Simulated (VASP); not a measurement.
A run of VASP 6.6.1 is set up as follows.

File INCAR:

```
  ALGO = Normal
  EDIFF = 1E-6
  ENCUT = 750
  GGA = PE
  GGA_COMPAT = False
  ISIF = 2
  ISMEAR = 0
  LASPH = True
  LCHARG = False
  LREAL = False
  LWAVE = False
  NBANDS = 13
  NELM = 120
  PREC = Accurate
  SIGMA = 0.015
```

KPOINTS

```
k-points
0
Gamma
  10 10 10
```

The input POSCAR:

```
Li2O
1.0
    0.0000000000      2.3268543819      2.3268543819
    2.3268543819      0.0000000000      2.3268543819
    2.3268543819      2.3268543819      0.0000000000
O Li
1 2
Direct
    0.0000000000      0.0000000000      0.0000000000
    0.2500000000      0.2500000000      0.2500000000
    0.7500000000      0.7500000000      0.7500000000
```

Potentials or basis: VASP PAW PBE potentials, release 64 (O, Li_sv).

Launch:

```sh
$ cat potpaw_PBE.64/O/POTCAR potpaw_PBE.64/Li_sv/POTCAR > POTCAR
$ mpirun -np 1 vasp_std > vasp.out
```

Task: Estimate the pressure.

Result: -1.7 GPa.

Task: Estimate the band gap on the k mesh.

Result: 4.94 eV, indirect (least direct gap 5.11 eV).

A k mesh can miss the band edges. PBE gaps usually lie below the measured ones, often by a third to a half.

Timing: the PBE single point behind this (3 atoms in its input) took 42 s of wall time on one MPI rank of Intel Xeon 8259CL. The host was shared, so the time is rough.
